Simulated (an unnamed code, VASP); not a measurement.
# WS2 in VASP and in the unnamed code

The input INCAR:

```
SYSTEM = WS2
PREC = Accurate
ENCUT = 500
EDIFF = 1E-7
ISMEAR = 0
SIGMA = 0.02
LREAL = .False.
LASPH = .True.
NELM = 120
ALGO = Normal
ISIF = 3
LWAVE = .False.
LCHARG = .False.
GGA = PE
IBRION = 2
NSW = 100
EDIFFG = -0.01
GGA_COMPAT = .False.
NELMIN = 4
```

KPOINTS

```
Automatic mesh
0
Gamma
  12 12 2
  0 0 0
```

The input POSCAR:

```
WS2
1.0
    3.1877725863      0.0000000000      0.0000000000
   -1.5938862931      2.7606920412      0.0000000000
    0.0000000000      0.0000000000     14.8687241792
W S
2 4
Direct
    0.3333333333      0.6666666667      0.2500000000
    0.6666666667      0.3333333333      0.7500000000
    0.3333333333      0.6666666667      0.6443373534
    0.6666666667      0.3333333333      0.1443373534
    0.3333333333      0.6666666667      0.8556626466
    0.6666666667      0.3333333333      0.3556626466
```

Input for the unnamed code:

```yaml
crystal:
  lattice:
    - [3.1877725863, 0.0, 0.0]
    - [-1.5938862931, 2.7606920412, 0.0]
    - [0.0, 0.0, 14.8687241792]
  atoms:
    - { symbol: W, position: [0.3333333333, 0.6666666667, 0.25] }
    - { symbol: W, position: [0.6666666667, 0.3333333333, 0.75] }
    - { symbol: S, position: [0.3333333333, 0.6666666667, 0.6443373534] }
    - { symbol: S, position: [0.6666666667, 0.3333333333, 0.1443373534] }
    - { symbol: S, position: [0.3333333333, 0.6666666667, 0.8556626466] }
    - { symbol: S, position: [0.6666666667, 0.3333333333, 0.3556626466] }
basis:
  ecutwfc: 420
kpoints:
  mp_grid: { grid: [12, 12, 2] }
hamiltonian:
  xc: pbe
scf:
  occupations: { method: gaussian, width: 0.02 }
output:
  forces: true
  stress: true
  eigenvalues: true
  write_density: true
  write_potential: true
  elf: true
  volumetric_format: npy
relax:
  adjacent_minimum: "off"
  f_tol: 0.01
  max_steps: 80
  cell: { stress_tol: 0.05 }
```

Alike in both runs: task relaxation of cell and atoms; functional PBE; k mesh 12 × 12 × 2; occupations gaussian, width 0.02 eV; no spin polarisation.

|  | VASP | unnamed code |
| --- | --- | --- |
| version | VASP 6.6.1 | unnamed code |
| potentials or method | VASP PAW PBE potentials, release 64 (W_sv, S) | scalar-relativistic, plane waves, PAW |
| plane-wave cutoff (eV) | 500 | 420 |
| valence electrons in the cell | 52 | 52 |

```tsv
	VASP	unnamed code	unnamed code less VASP
gap on the k mesh at the Fermi level, each at its own relaxed structure (eV)	1.64	1.63	-0.014
relaxed volume (Å³/atom)	21.81	21.81	0.000
relaxed length of the cell vector where the two differ most in proportion (Å)	3.188	3.188	0.0000
```

Spin-orbit coupling is off throughout. Noted on VASP's run: the relaxation stopped at its first step, so nothing moved.

How long it took:

|  | VASP | unnamed code |
| --- | --- | --- |
| wall time | not given | 22 s |
| run on | 1 core | 1 thread |
| processor | virtual AMD Turin | Arm Neoverse V2 |
| launch command | `mpirun -np 1 vasp_std > vasp.out` | `dft run input.yaml --threads 1 --pin off --max-ram 2560MiB --backend cpu --events-out ev --progress --plain --runs-dir out` |

Each run was timed once on a shared host, so it is rough. The unnamed code's time covers its whole relaxation, of 2 steps. The unnamed code was a development build. These times show the scale of the cost.
